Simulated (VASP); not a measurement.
Runs of VASP 6.6.1 on Li2MgH. The structure is that of space group P3m1 (No. 156), or close to it. The cells are those of the table. 

| task | cell | k mesh | cutoff (eV) | gap on the mesh (eV) | pressure (GPa) | relaxed volume (Å³/atom) | largest force (eV/Å) |
| --- | --- | --- | --- | --- | --- | --- | --- |
| single point | a = 3.571, b = 3.571, c = 6.315 Å, angles 90.0, 90.0, 120.0°, 4 atoms | 6 × 6 × 4 | 520 | none | - | - | 1.64 |
| single point | a = 3.065, b = 3.065, c = 7.994 Å, angles 90.0, 90.0, 120.0°, 4 atoms | 6 × 6 × 4 | 520 | none | - | - | - |
| single point | a = 3.074, b = 3.074, c = 7.978 Å, angles 90.0, 90.0, 120.0°, 4 atoms | 18 × 18 × 6 | 520 | none | - | - | 0.01 |
| relaxation of cell and atoms | relaxed from a = 3.065, b = 3.065, c = 7.994 Å, angles 90.0, 90.0, 120.0°, 4 atoms | 18 × 18 × 6 | 600 | none | 0.0 | (a) | 0.01 |
| relaxation of cell and atoms | relaxed from a = 3.571, b = 3.571, c = 6.315 Å, angles 90.0, 90.0, 120.0°, 4 atoms | 6 × 6 × 4 | 600 | none | 0.0 | 16.04 | 0.04 |

Alike in all rows: level PBE; potentials or basis VASP PAW PBE potentials, release 64 (Li_sv, Mg, H); no spin polarisation; smearing gaussian 0.1 eV.

Question: Fill in the values left out.

Answer: (a) 16.23.

Caveats: some runs use coarse meshes; the cutoff is under 1.25 times the usual one of these potentials, so pressure, stress and relaxed cells hold a basis-set (Pulay) error; forces of over 1 eV/Å act on the atoms, so gaps and moduli don't describe the material at rest (some runs).

A gap of «none» marks levels without a gap at the run's occupations.

Wall-clock times with 4 atoms in the input: PBE single point (3 runs), 12 to 76 s each; PBE cell relaxation (2 runs), 2.4 to 2.6 min each. They ran on one MPI rank of Intel Xeon Platinum 8488C (Sapphire Rapids). Launch command: `mpirun -np 1 vasp_std > vasp.out`. The times give a sense of scale, and aren't a controlled comparison. The hosts were shared, so the times are rough.
